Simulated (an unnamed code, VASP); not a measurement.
**One calculation of Sb, two programs**

```xyz
2
Lattice="2.1542 1.2437 3.7580 -2.1542 1.2437 3.7580 0.0000 -2.4875 3.7580" Properties=species:S:1:pos:R:3 pbc="T T T"
Sb    0.0000    0.0000    8.6416
Sb    0.0000    0.0000    2.6324
```

Alike in both runs: task relaxation of cell and atoms; functional RPBE; dispersion D3(BJ); k mesh 8 × 8 × 8; occupations fermi-dirac, width 0.05 eV; no spin polarisation.

|  | VASP | unnamed code |
| --- | --- | --- |
| version | VASP 6.6.1 | unnamed code |
| potentials or method | VASP PAW PBE potentials, release 64 (Sb) | unnamed-code PAW |
| plane-wave cutoff (eV) | 600 | 420 |
| valence electrons in the cell | 10 | 30 |

The unnamed code gave:

* gap on the k mesh at the Fermi level, each at its own relaxed structure (eV): none
* relaxed volume (Å³/atom): 23.12
* relaxed cell length with the largest relative difference (Å): 4.154

What did VASP give for the same quantities?

gap on the k mesh at the Fermi level, each at its own relaxed structure (eV): none; relaxed volume (Å³/atom): 23.16; relaxed cell length with the largest relative difference (Å): 4.155.

VASP's potentials were made for PBE, not for RPBE. A gap of «none» marks a metal or a gap that the smearing closes. VASP's potentials hold 10 valence electrons a cell and the unnamed code's 30, so a difference there can come from the potentials and not from the codes.

Neither program's run includes spin-orbit coupling. Noted on VASP's run: the volume moved by over 15 %. Noted on the unnamed code's run: the volume moved by over 15 %; the plane-wave basis is chosen anew once the cell has moved, so the energies of steps on either side of that aren't comparable.

Time and hardware:

- unnamed code: 19 s of wall time on 2 threads of an Intel Xeon at 2.7 GHz, started by `dft run input.yaml --threads 2 --pin off --max-ram 5632MiB --backend cpu --events-out ev --progress --plain --runs-dir out`.

Each time is that of a single run on a host shared with other jobs, which can slow it. The unnamed code's time covers its whole relaxation, of 8 steps. The unnamed code was a development build. These times show the scale of the cost.
